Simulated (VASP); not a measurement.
# BaF2 (Fm-3m) in VASP: single point with PBE

Aim: the single point of BaF2 with PBE.

Program: VASP 6.6.1. These are calculated values, not measurements. Logs are shortened: lines on timing, memory, paths and dates and some standing lists are left out, and cuts for length are marked.

## Step 1: The cell of the first run

It takes space group Fm-3m (No. 225, cubic). The conventional cell has a = 5.890 Å, b = 5.890 Å, c = 5.890 Å, α = 90.00°, β = 90.00°, γ = 90.00°. Ba (site symmetry m-3m) has 8 F at 2.55 Å within 3.4 Å. Within 3.4 Å of F (site symmetry -43m) lie 4 Ba at 2.55 Å and 6 F at 2.95 Å.

## Step 2: Single point, PBE (strain -0.050 along x and y, -0.050 along z)

Contents of INCAR:

```
SYSTEM = BaF2
PREC = Accurate
ENCUT = 1350
EDIFF = 1E-6
ISMEAR = 0
SIGMA = 0.05
LREAL = .FALSE.
LASPH = .TRUE.
NELM = 120
ALGO = Normal
ISIF = 2
LWAVE = .FALSE.
LCHARG = .TRUE.
GGA = PE
LELF = .TRUE.
LVHAR = .TRUE.
NBANDS = 19
GGA_COMPAT = .FALSE.
```

Contents of KPOINTS:

```
regular mesh
0
G
  6 6 6
  0 0 0
```

Contents of POSCAR:

```
BaF2
1.0
    0.0000000000      2.9450475000      2.9450475000
    2.9450475000      0.0000000000      2.9450475000
    2.9450475000      2.9450475000      0.0000000000
Ba F
1 2
Direct
    0.0000000000      0.0000000000      0.0000000000
    0.2500000000      0.2500000000      0.2500000000
    0.7500000000      0.7500000000      0.7500000000
```

Potentials or basis: VASP PAW PBE potentials, release 64 (Ba_sv, F_h).

Launch:

```sh
cat potpaw_PBE.64/Ba_sv/POTCAR potpaw_PBE.64/F_h/POTCAR > POTCAR
mpirun -np 1 vasp_std > vasp.out
```

OUTCAR:

```text
SYSTEM = BaF2
   PREC = Accurate
   ENCUT = 1350
   EDIFF = 1E-6
   ISMEAR = 0
   LREAL = .FALSE.
   LASPH = .TRUE.
   NELM = 120
   ISIF = 2
   GGA = PE

 ion  position               nearest neighbor table
   1  0.000  0.000  0.000-   3 2.55   3 2.55   3 2.55   2 2.55   3 2.55   2 2.55   2 2.55   2 2.55

   2  0.250  0.250  0.250-   1 2.55   1 2.55   1 2.55   1 2.55
   3  0.750  0.750  0.750-   1 2.55   1 2.55   1 2.55   1 2.55

  LATTYP: Found a face centered cubic cell.
 ALAT       =     5.8900950000

  Lattice vectors:

 A1 = (   0.0000000000,   2.9450475000,   2.9450475000)
 A2 = (   2.9450475000,   0.0000000000,   2.9450475000)
 A3 = (   2.9450475000,   2.9450475000,   0.0000000000)

Analysis of symmetry for initial positions (statically):
=====================================================================
 Subroutine PRICEL returns:
 Original cell was already a primitive cell.

 Routine SETGRP: Setting up the symmetry group for a
 face centered cubic supercell.

 Subroutine GETGRP returns: Found 48 space group operations
 (whereof 48 operations were pure point group operations)
 out of a pool of 48 trial point group operations.

The static configuration has the point symmetry O_h .

Analysis of symmetry for dynamics (positions and initial velocities):
=====================================================================
 Subroutine PRICEL returns:
 Original cell was already a primitive cell.

 Routine SETGRP: Setting up the symmetry group for a
 face centered cubic supercell.

 Subroutine GETGRP returns: Found 48 space group operations
 (whereof 48 operations were pure point group operations)
 out of a pool of 48 trial point group operations.

The dynamic configuration has the point symmetry O_h .

 Subroutine INISYM returns: Found 48 space group operations
 (whereof 48 operations are pure point group operations),
 and found     1 'primitive' translations

----------------------------------------------------------------------------------------

                                     Primitive cell

  volume of cell :      51.0866

  direct lattice vectors                    reciprocal lattice vectors
     0.000000000  2.945047500  2.945047500    -0.169776549  0.169776549  0.169776549
     2.945047500  0.000000000  2.945047500     0.169776549 -0.169776549  0.169776549
     2.945047500  2.945047500  0.000000000     0.169776549  0.169776549 -0.169776549

  length of vectors
     4.164926116  4.164926116  4.164926116     0.294061608  0.294061608  0.294061608

  position of ions in fractional coordinates (direct lattice)
     0.000000000  0.000000000  0.000000000
     0.250000000  0.250000000  0.250000000
     0.750000000  0.750000000  0.750000000

  ion indices of the primitive-cell ions
   primitive index   ion index
                 1           1
                 2           2
                 3           3

----------------------------------------------------------------------------------------

 KPOINTS: regular mesh

Automatic generation of k-mesh.
 Grid dimensions read from file:
 generate k-points for:    6    6    6

 Generating k-lattice:

  Cartesian coordinates                     Fractional coordinates (reciprocal lattice)
    -0.028296091  0.028296091  0.028296091     0.166666667  0.000000000  0.000000000
     0.028296091 -0.028296091  0.028296091     0.000000000  0.166666667  0.000000000
     0.028296091  0.028296091 -0.028296091     0.000000000  0.000000000  0.166666667

  Length of vectors
     0.049010268  0.049010268  0.049010268

  Shift w.r.t. Gamma in fractional coordinates (k-lattice)
     0.000000000  0.000000000  0.000000000

 Subroutine IBZKPT returns following result:
 ===========================================

 Found     16 irreducible k-points:

 Following reciprocal coordinates:
            Coordinates               Weight
  0.000000  0.000000  0.000000      1.000000
  0.166667  0.000000  0.000000      8.000000
  0.333333  0.000000  0.000000      8.000000
  0.500000  0.000000  0.000000      4.000000
  0.166667  0.166667  0.000000      6.000000
  0.333333  0.166667  0.000000     24.000000
[... 8 lines left out ...]
 -0.333333  0.333333  0.166667     24.000000
 -0.333333  0.500000  0.166667     12.000000
   k-points           NKPTS =     16   k-points in BZ     NKDIM =     16   number of bands    NBANDS=     19
   number of dos      NEDOS =    301   number of ions     NIONS =      3
   total plane-waves  NPLWV = 125000
   dimension x,y,z NGX =    50 NGY =   50 NGZ =   50
   dimension x,y,z NGXF=   100 NGYF=  100 NGZF=  100
   ions per type =               1   2
   NGX,Y,Z   is equivalent  to a cutoff of  19.96, 19.96, 19.96 a.u.
   NGXF,Y,Z  is equivalent  to a cutoff of  39.92, 39.92, 39.92 a.u.
 SYSTEM =  BaF2
   PREC   = accura    normal or accurate (medium, high low for compatibility)
   ISTART =      0    job   : 0-new  1-cont  2-samecut
   ICHARG =      2    charge: 1-file 2-atom 10-const
   ISPIN  =      1    spin polarized calculation?
   LNONCOLLINEAR =      F non collinear calculations
   LSORBIT =      F    spin-orbit coupling
   LASPH  =      T    aspherical Exc in radial PAW
   ENCUT  = 1350.0 eV  99.22 Ry    9.96 a.u.  12.48 12.48 12.48*2*pi/ulx,y,z
   NELM   =    120;   NELMIN=  2; NELMDL= -5     # of ELM steps
   EDIFF  = 0.1E-05   stopping-criterion for ELM
   LREAL  =      F    real-space projection
   EDIFFG = 0.1E-04   stopping-criterion for IOM
   NSW    =      0    number of steps for IOM
   IBRION =     -1    ionic relax: 0-MD 1-quasi-New 2-CG
   NFREE  =      0    steps in history (QN), initial steepest desc. (CG)
   ISIF   =      2    stress and relaxation
   ISYM   =      2    0-nonsym 1-usesym 2-fastsym
   POTIM  = 0.5000    time-step for ionic-motion
   TEBEG  =    0.0;   TEEND  =   0.0 temperature during run
   PSTRESS=    0.0 pullay stress
   NELECT =      24.0000    total number of electrons
   NUPDOWN=      -1.0000    fix difference up-down
   EMIN   =  10.00;   EMAX   =-10.00  energy-range for DOS
   EFERMI =   0.00;   METHOD = LEGACY
   ISMEAR =     0;   SIGMA  =   0.05  broadening in eV -4-tet -1-fermi 0-gaus
   EFERMI_NEDOS =   21; number of points for ismear=-14 and -15
   IALGO  =     38    algorithm
   IMIX   =      4    mixing-type and parameters
     AMIX     =   0.40;   BMIX     =  1.00
     AMIX_MAG =   1.60;   BMIX_MAG =  1.00
  volume/ion in A,a.u.               =      17.03       114.92
  Fermi-wavevector in a.u.,A,eV,Ry     =   1.272652  2.404963 22.036577  1.619643
  Thomas-Fermi vector in A             =   2.405518
   LORBIT       =      0    0 simple, 1 ext, 2 COOP (PROOUT), +10 PAW based schemes
   GGA     = PE    functional components
   LHFCALC =     F    Hartree Fock is set to
   AEXX    =    0.0000 exact exchange contribution
   IVDW    =     0    specifies the selected vdW correction
   LEPSILON=     F    determine dielectric tensor
   LRPA    =     F    only Hartree local field effects (RPA)
 non-spin polarized calculation
 Gauss-broadening in eV      SIGMA  =   0.05
  energy-cutoff  :     1350.00
  volume of cell :       51.09
 maximum number of plane-waves:      5793
 NGX is ok and might be reduce to    50
   NGX = 25   NGY = 25   NGZ = 25

 number of electron      24.0000002 magnetization

 Free energy of the ion-electron system (eV)
  ---------------------------------------------------
  ext. energy  EPLUGINS =         0.00000000
  ---------------------------------------------------
  free energy    TOTEN  =       -16.65988448 eV

  energy without entropy =      -16.65988448  energy(sigma->0) =      -16.65988448

 E-fermi :  -0.6953     XC(G=0):  -9.4283

 val. band max:       -1.0156231504   @ k =  -0.3333   0.1667   0.0000
 cond. band min:       6.4385039262   @ k =   0.0000   0.0000   0.0000
 fundamental gap:      7.4541270765
 Fermi energy:        -0.6952849475

 k-point     1 :       0.0000    0.0000    0.0000
  band No.  band energies     occupation
      1     -23.9258      2.00000
      2     -20.2376      2.00000
      3     -19.8254      2.00000
      4      -8.3961      2.00000
      5      -8.3961      2.00000
      6      -8.3961      2.00000
[... 11 lines left out ...]
     18      11.6557      0.00000
     19      15.4746      0.00000

 k-point     2 :       0.1667    0.0000    0.0000
  band No.  band energies     occupation
      1     -23.8156      2.00000
      2     -20.2801      2.00000
      3     -19.9671      2.00000
      4      -8.4840      2.00000
      5      -8.4755      2.00000
      6      -8.4755      2.00000
[... 11 lines left out ...]
     18      11.6644      0.00000
     19      14.4252      0.00000

 k-point     3 :       0.3333    0.0000    0.0000
  band No.  band energies     occupation
      1     -23.5634      2.00000
      2     -20.4570      2.00000
      3     -20.1911      2.00000
      4      -8.6222      2.00000
      5      -8.6222      2.00000
      6      -8.6150      2.00000
[... 11 lines left out ...]
     18      11.7154      0.00000
     19      13.7670      0.00000

 k-point     4 :       0.5000    0.0000    0.0000
  band No.  band energies     occupation
      1     -23.4146      2.00000
      2     -20.6228      2.00000
      3     -20.2484      2.00000
      4      -8.6904      2.00000
      5      -8.6904      2.00000
      6      -8.6640      2.00000
[... 231 lines left out ...]
     18      12.7517      0.00000
     19      14.8456      0.00000

 k-point    15 :      -0.3333    0.3333    0.1667
  band No.  band energies     occupation
      1     -23.2623      2.00000
      2     -20.5965      2.00000
      3     -20.4989      2.00000
      4      -9.0401      2.00000
      5      -8.6142      2.00000
      6      -8.6092      2.00000
[... 11 lines left out ...]
     18      13.6051      0.00000
     19      14.7139      0.00000

 k-point    16 :      -0.3333    0.5000    0.1667
  band No.  band energies     occupation
      1     -23.2058      2.00000
      2     -20.6635      2.00000
      3     -20.5098      2.00000
      4      -9.1388      2.00000
      5      -8.8497      2.00000
      6      -8.3197      2.00000
[... 11 lines left out ...]
     18      15.0398      0.00000
     19      15.4075      0.00000

------------------------ aborting loop because EDIFF is reached ----------------------------------------

  FORCE on cell =-STRESS in cart. coord.  units (eV):
  Direction    XX          YY          ZZ          XY          YZ          ZX
  --------------------------------------------------------------------------------------
  -------------------------------------------------------------------------------------
  Total        5.2466894      5.2466894      5.2466894      0.0000000      0.0000000      0.0000000
  in kB      164.5466448    164.5466448    164.5466448      0.0000000      0.0000000      0.0000000
  external PRESSURE =     164.5466448 kB  Pullay stress =       0.0000000 kB

 VOLUME and BASIS-vectors are now :
 -----------------------------------------------------------------------------
  energy-cutoff  :     1350.00
  volume of cell :       51.09
      direct lattice vectors                 reciprocal lattice vectors
     0.000000000  2.945047500  2.945047500    -0.169776549  0.169776549  0.169776549
     2.945047500  0.000000000  2.945047500     0.169776549 -0.169776549  0.169776549
     2.945047500  2.945047500  0.000000000     0.169776549  0.169776549 -0.169776549

 POSITION                                       TOTAL-FORCE (eV/Angst)
 -----------------------------------------------------------------------------------
      0.00000      0.00000      0.00000         0.000000     -0.000000      0.000000
      1.47252      1.47252      1.47252         0.000000      0.000000      0.000000
      4.41757      4.41757      4.41757        -0.000000     -0.000000     -0.000000
 -----------------------------------------------------------------------------------
    total drift:                               -0.000000      0.000000     -0.000000

  FREE ENERGIE OF THE ION-ELECTRON SYSTEM (eV)
  ---------------------------------------------------
  free  energy   TOTEN  =       -16.6598844793 eV

  energy  without entropy=      -16.6598844793  energy(sigma->0) =      -16.65988448
```

Run time: 66 s. Hardware: 1 thread of AMD EPYC 7R43 (Zen 3), shared host; peak memory 0.33 GiB.

What came out:

- Free energy: -16.6599 eV
- Pressure: 16.5 GPa
- Band gap on the k mesh: 7.45 eV (least direct gap 7.62 eV)

Caveat: the cell differs from its parent crystal (strain -0.050 along x and y, -0.050 along z); the cell stands under pressure; spin-orbit coupling is left out, which moves the levels of the heavy elements. A k mesh can miss the band edges.
